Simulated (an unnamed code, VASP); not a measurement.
# One calculation of ZrC, two programs

File INCAR:

```
SYSTEM = ZrC
PREC     = Accurate       ! precision mode
ENCUT    = 600            ! plane-wave cutoff, eV
EDIFF    = 1E-6           ! SCF threshold, eV
ISMEAR   = 0              ! smearing method
SIGMA    = 0.015          ! smearing width, eV
LREAL    = .False.        ! projectors in reciprocal space
LASPH    = .True.         ! aspherical terms in the spheres
NELM     = 120            ! most SCF steps
ALGO     = Normal         ! electronic algorithm
ISIF     = 2              ! what is computed and relaxed
LWAVE    = .False.        ! write WAVECAR
LCHARG   = .True.         ! write CHGCAR
GGA      = PE             ! functional
LELF     = .True.         ! ELF
LVHAR    = .True.       
NBANDS   = 15             ! bands
GGA_COMPAT= .False.
```

The input KPOINTS:

```
Automatic mesh
0
Gamma
  10 10 10
  0 0 0
```

POSCAR

```
ZrC
1.0
    0.0000000000      2.3650000000      2.3650000000
    2.3650000000      0.0000000000      2.3650000000
    2.3650000000      2.3650000000      0.0000000000
Zr C
1 1
Direct
    0.5000000000      0.5000000000      0.5000000000
    0.0000000000      0.0000000000      0.0000000000
```

File input.yaml:

```yaml
crystal:
  lattice:
    - [0.0, 2.365, 2.365]
    - [2.365, 0.0, 2.365]
    - [2.365, 2.365, 0.0]
  atoms:
    - { symbol: Zr, position: [0.5, 0.5, 0.5] }
    - { symbol: C, position: [0.0, 0.0, 0.0] }
kpoints:
  mp_grid: { grid: [10, 10, 10] }
scf:
  occupations: { method: gaussian, width: 0.015 }
hamiltonian:
  xc: pbe
  pseudopotentials: { kind: all_electron, lapw: { basis_error: 0.001 } }
output:
  forces: true
  stress: true
  eigenvalues: true
```

Alike in both runs: task single point; functional PBE; k mesh 10 × 10 × 10; occupations gaussian, width 0.015 eV; no spin polarisation.

|  | VASP | unnamed code |
| --- | --- | --- |
| version | VASP 6.6.1 | unnamed code |
| potentials or method | VASP PAW PBE potentials, release 64 (Zr_sv, C), cutoff 600 eV | all-electron LAPW, scalar-relativistic |

```tsv
	VASP	unnamed code	unnamed code less VASP
gap on the k mesh at the Fermi level (eV)	none	none	-
pressure (GPa)	-2.8	-2.9	-0.09
```

A gap of «none» marks a metal or a gap that the smearing closes. The unnamed code ran all-electron here, and VASP with PAW potentials.

Cost of the runs:

- unnamed code: 2.2 s of wall time on 1 thread of an AMD EPYC 9R45 (Zen 5), started by `dft run input.yaml --threads 1 --pin off --max-ram 3072MiB --backend cpu --events-out ev --progress --plain --runs-dir out`.

Each run was timed once on a host shared with other jobs, which can slow it. A run may also have computed things that aren't shown. The unnamed code was a development build. These times show the scale of the cost.
